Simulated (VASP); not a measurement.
# CoSi2 in VASP: a series of runs

CoSi2 is run at these levels: PBEsol; tasks: single point.

Program: VASP 6.6.1. These are calculated values, not measurements. Logs are shortened: lines on timing, memory, paths and dates and some standing lists are left out, and cuts for length are marked.

## (1) The cell of the first run

Symmetry: I4/mmm, No. 139, tetragonal system. Conventional cell: a = 3.644 Å, b = 3.644 Å, c = 5.408 Å, α = 90.00°, β = 90.00°, γ = 90.00°. Co (site symmetry 4/mmm) has 8 Si at 2.27 Å within 3.0 Å. Within 3.0 Å of Si (site symmetry -4m2) lie 4 Co at 2.27 Å and 6 Si at 2.58 to 2.70 Å.

## (2) Single point, PBEsol (biaxial strain in the a-b plane: -3.0 %)

The input, INCAR:

```
PREC = Accurate
ENCUT = 520
EDIFF = 1E-6
ISMEAR = 0
SIGMA = 0.1
LREAL = False
LASPH = True
NELM = 80
ALGO = Normal
ISIF = 2
LWAVE = False
LCHARG = False
GGA = PS
NBANDS = 26
```

The input, KPOINTS:

```
regular mesh
0
Gamma
  10 10 8
```

The input, POSCAR:

```
CoSi2
1.0
    2.5765663423      2.5765663423      0.0000000000
   -2.5765663423      2.5765663423      0.0000000000
    0.0000000000      0.0000000000      5.4081330650
Co Si
2 4
Direct
    0.0000000000      0.0000000000      0.0000000000
    0.5000000000      0.5000000000      0.5000000000
    0.0000000000      0.5000000000      0.7500000000
    0.5000000000      0.0000000000      0.7500000000
    0.5000000000      0.0000000000      0.2500000000
    0.0000000000      0.5000000000      0.2500000000
```

Potentials or basis: VASP PAW PBE potentials, release 64 (Co, Si).

Started as:

```
cat potpaw_PBE.64/Co/POTCAR potpaw_PBE.64/Si/POTCAR > POTCAR
mpirun -np 1 vasp_std > vasp.out
```

OUTCAR:

```text
PREC = Accurate
   ENCUT = 520
   EDIFF = 1E-6
   ISMEAR = 0
   LREAL = False
   LASPH = True
   NELM = 80
   ISIF = 2
   GGA = PS

 ion  position               nearest neighbor table
   1  0.000  0.000  0.000-   3 2.27   4 2.27   5 2.27   6 2.27   3 2.27   6 2.27   4 2.27   5 2.27

   2  0.500  0.500  0.500-   3 2.27   4 2.27   5 2.27   6 2.27   4 2.27   5 2.27   3 2.27   6 2.27

   3  0.000  0.500  0.750-   1 2.27   2 2.27   1 2.27   2 2.27   4 2.58   4 2.58   4 2.58   4 2.58
                             6 2.70   6 2.70
   4  0.500  0.000  0.750-   1 2.27   2 2.27   2 2.27   1 2.27   3 2.58   3 2.58   3 2.58   3 2.58
                             5 2.70   5 2.70
   5  0.500  0.000  0.250-   1 2.27   2 2.27   2 2.27   1 2.27   6 2.58   6 2.58   6 2.58   6 2.58
                             4 2.70   4 2.70
   6  0.000  0.500  0.250-   1 2.27   2 2.27   1 2.27   2 2.27   5 2.58   5 2.58   5 2.58   5 2.58
                             3 2.70   3 2.70

  LATTYP: Found a simple tetragonal cell.
 ALAT       =     3.6438150656
 C/A-ratio  =     1.4841952645

  Lattice vectors:

 A1 = (   2.5765663423,   2.5765663423,   0.0000000000)
 A2 = (  -2.5765663423,   2.5765663423,   0.0000000000)
 A3 = (   0.0000000000,   0.0000000000,   5.4081330650)

Analysis of symmetry for initial positions (statically):
=====================================================================
 Subroutine PRICEL returns following result:

  LATTYP: Found a body centered tetragonal cell.
 ALAT       =     3.6438150656
 C/A-ratio  =     1.4841952645

  Lattice vectors:

 A1 = (   2.5765663423,   0.0000000000,  -2.7040665325)
 A2 = (  -2.5765663423,   0.0000000000,  -2.7040665325)
 A3 = (   0.0000000000,   2.5765663423,   2.7040665325)

   2 primitive cells build up your supercell.

 Routine SETGRP: Setting up the symmetry group for a
 simple tetragonal supercell.

 Subroutine GETGRP returns: Found 16 space group operations
 (whereof 16 operations were pure point group operations)
 out of a pool of 16 trial point group operations.

The static configuration has the point symmetry D_4h.

Analysis of symmetry for dynamics (positions and initial velocities):
=====================================================================
 Subroutine PRICEL returns following result:

  LATTYP: Found a body centered tetragonal cell.
 ALAT       =     3.6438150656
 C/A-ratio  =     1.4841952645

  Lattice vectors:

 A1 = (   2.5765663423,   0.0000000000,  -2.7040665325)
 A2 = (  -2.5765663423,   0.0000000000,  -2.7040665325)
[... 116 lines left out ...]
   NSW    =      0    number of steps for IOM
   IBRION =     -1    ionic relax: 0-MD 1-quasi-New 2-CG
   NFREE  =      0    steps in history (QN), initial steepest desc. (CG)
   ISIF   =      2    stress and relaxation
   ISYM   =      2    0-nonsym 1-usesym 2-fastsym
   POTIM  = 0.5000    time-step for ionic-motion
   TEBEG  =    0.0;   TEEND  =   0.0 temperature during run
   PSTRESS=    0.0 pullay stress
   NELECT =      34.0000    total number of electrons
   NUPDOWN=      -1.0000    fix difference up-down
   EMIN   =  10.00;   EMAX   =-10.00  energy-range for DOS
   EFERMI =   0.00;   METHOD = LEGACY
   ISMEAR =     0;   SIGMA  =   0.10  broadening in eV -4-tet -1-fermi 0-gaus
   EFERMI_NEDOS =   21; number of points for ismear=-14 and -15
   IALGO  =     38    algorithm
   IMIX   =      4    mixing-type and parameters
     AMIX     =   0.40;   BMIX     =  1.00
     AMIX_MAG =   1.60;   BMIX_MAG =  1.00
  volume/ion in A,a.u.               =      11.97        80.76
  Fermi-wavevector in a.u.,A,eV,Ry     =   1.275992  2.411274 22.152386  1.628154
  Thomas-Fermi vector in A             =   2.408673
   LORBIT       =      0    0 simple, 1 ext, 2 COOP (PROOUT), +10 PAW based schemes
   GGA     = PS    functional components
   LHFCALC =     F    Hartree Fock is set to
   AEXX    =    0.0000 exact exchange contribution
   IVDW    =     0    specifies the selected vdW correction
   LEPSILON=     F    determine dielectric tensor
   LRPA    =     F    only Hartree local field effects (RPA)
 non-spin polarized calculation
 Gauss-broadening in eV      SIGMA  =   0.10
  energy-cutoff  :      520.00
  volume of cell :       71.81
 maximum number of plane-waves:      1960
 NGX is ok and might be reduce to    28
   NGX = 13   NGY = 13   NGZ = 21

 number of electron      34.0000010 magnetization

 Free energy of the ion-electron system (eV)
  ---------------------------------------------------
  ext. energy  EPLUGINS =         0.00000000
  ---------------------------------------------------
  free energy    TOTEN  =       -41.84454784 eV

  energy without entropy =      -41.83566768  energy(sigma->0) =      -41.84010776

 E-fermi :  10.9280     XC(G=0): -12.1679

 val. band max:       10.9219126240   @ k =   0.2000   0.2000   0.0000
 cond. band min:      10.9487018311   @ k =   0.3000   0.3000   0.3750
 fundamental gap:      0.0267892071
 Fermi energy:        10.9280309632

 k-point     1 :       0.0000    0.0000    0.0000
  band No.  band energies     occupation
      1      -2.7316      2.00000
      2       1.1525      2.00000
      3       3.2815      2.00000
      4       4.7032      2.00000
      5       6.4712      2.00000
      6       6.4712      2.00000
[... 685 lines left out ...]
     25      16.4900      0.00000
     26      17.1630      0.00000

 [... further k-points ...]

------------------------ aborting loop because EDIFF is reached ----------------------------------------

  FORCE on cell =-STRESS in cart. coord.  units (eV):
  Direction    XX          YY          ZZ          XY          YZ          ZX
  --------------------------------------------------------------------------------------
  -------------------------------------------------------------------------------------
  Total        5.0857649      5.0857649      2.6478773      0.0000000      0.0000000      0.0000000
  in kB      113.4767377    113.4767377     59.0810783      0.0000000      0.0000000      0.0000000
  external PRESSURE =      95.3448513 kB  Pullay stress =       0.0000000 kB

 VOLUME and BASIS-vectors are now :
 -----------------------------------------------------------------------------
  energy-cutoff  :      520.00
  volume of cell :       71.81
      direct lattice vectors                 reciprocal lattice vectors
     2.576566342  2.576566342  0.000000000     0.194056715  0.194056715  0.000000000
    -2.576566342  2.576566342  0.000000000    -0.194056715  0.194056715  0.000000000
     0.000000000  0.000000000  5.408133065     0.000000000  0.000000000  0.184906693

 POSITION                                       TOTAL-FORCE (eV/Angst)
 -----------------------------------------------------------------------------------
      0.00000      0.00000      0.00000        -0.000000     -0.000000     -0.000000
      0.00000      2.57657      2.70407         0.000000     -0.000000      0.000000
     -1.28828      1.28828      4.05610        -0.000000      0.000000     -0.000000
      1.28828      1.28828      4.05610        -0.000000      0.000000      0.000000
      1.28828      1.28828      1.35203        -0.000000      0.000000     -0.000000
     -1.28828      1.28828      1.35203        -0.000000     -0.000000     -0.000000
 -----------------------------------------------------------------------------------
    total drift:                               -0.000000      0.000000      0.000000

  FREE ENERGIE OF THE ION-ELECTRON SYSTEM (eV)
  ---------------------------------------------------
  free  energy   TOTEN  =       -41.8445478373 eV

  energy  without entropy=      -41.8356676774  energy(sigma->0) =      -41.84010776
```

OSZICAR:

```text
N       E                     dE             d eps       ncg     rms          rms(c)
DAV:   1     0.193025584522E+03    0.19303E+03   -0.14150E+04  5460   0.134E+03
DAV:   2    -0.303839170196E+02   -0.22341E+03   -0.20947E+03  5492   0.293E+02
DAV:   3    -0.446534429049E+02   -0.14270E+02   -0.13675E+02  6868   0.862E+01
DAV:   4    -0.450911127910E+02   -0.43767E+00   -0.43496E+00  6802   0.144E+01
DAV:   5    -0.451072107171E+02   -0.16098E-01   -0.16087E-01  7620   0.279E+00    0.227E+01
DAV:   6    -0.512433481666E+02   -0.61361E+01   -0.58769E+01  6798   0.129E+02    0.235E+01
DAV:   7    -0.418360696628E+02    0.94073E+01   -0.28297E+01  6620   0.107E+02    0.651E+00
DAV:   8    -0.419761776637E+02   -0.14011E+00   -0.32737E+00  6060   0.874E+00    0.346E+00
DAV:   9    -0.418477682103E+02    0.12841E+00   -0.30542E-01  7034   0.888E+00    0.886E-01
DAV:  10    -0.418451480861E+02    0.26201E-02   -0.28873E-02  6858   0.123E+00    0.477E-01
DAV:  11    -0.418446103778E+02    0.53771E-03   -0.35219E-03  7360   0.902E-01    0.136E-01
DAV:  12    -0.418445798650E+02    0.30513E-04   -0.58914E-04  8010   0.379E-01    0.620E-02
DAV:  13    -0.418445495380E+02    0.30327E-04   -0.86445E-05  7846   0.145E-01    0.303E-02
DAV:  14    -0.418445480642E+02    0.14738E-05   -0.18768E-05  8294   0.434E-02    0.111E-02
DAV:  15    -0.418445478373E+02    0.22684E-06   -0.70076E-07  3292   0.842E-03
   1 F= -.41844548E+02 E0= -.41840108E+02  d E =-.888016E-02
```

stdout:

```text
POSCAR found type information on POSCAR CoSi
 POSCAR found :  2 types and       6 ions
 scaLAPACK will be used
 -----------------------------------------------------------------------------
|                                                                             |
|                                                                             |
|     You enforced a specific xc type in the INCAR file but a different       |
|     I HOPE YOU KNOW WHAT YOU ARE DOING!                                     |
|                                                                             |
 -----------------------------------------------------------------------------

 LDA part: xc-table for (Slater+PW92), standard interpolation
 POSCAR, INCAR and KPOINTS ok, starting setup
 FFT: planning ... GRIDC
 FFT: planning ... GRID_SOFT
 FFT: planning ... GRID
 WAVECAR not read
 entering main loop
```

Run time: 2.3 min. Hardware: 1 thread of Intel Xeon Platinum 8488C (Sapphire Rapids), shared host; peak memory 0.28 GiB.

Results:

```
Free energy            : -41.8445 eV
Pressure               : 9.5 GPa
Band gap on the k mesh : zero (bands 17 and 18 overlap by 3.74 eV)
```

Caveat: the cell differs from its parent crystal (biaxial strain in the a-b plane: -3.0 %); the cell stands under pressure; the PAW data sets were made with another functional, which shifts forces and pressure a little; the run has no spin polarisation.

(Part 1 of 2 ends here.)
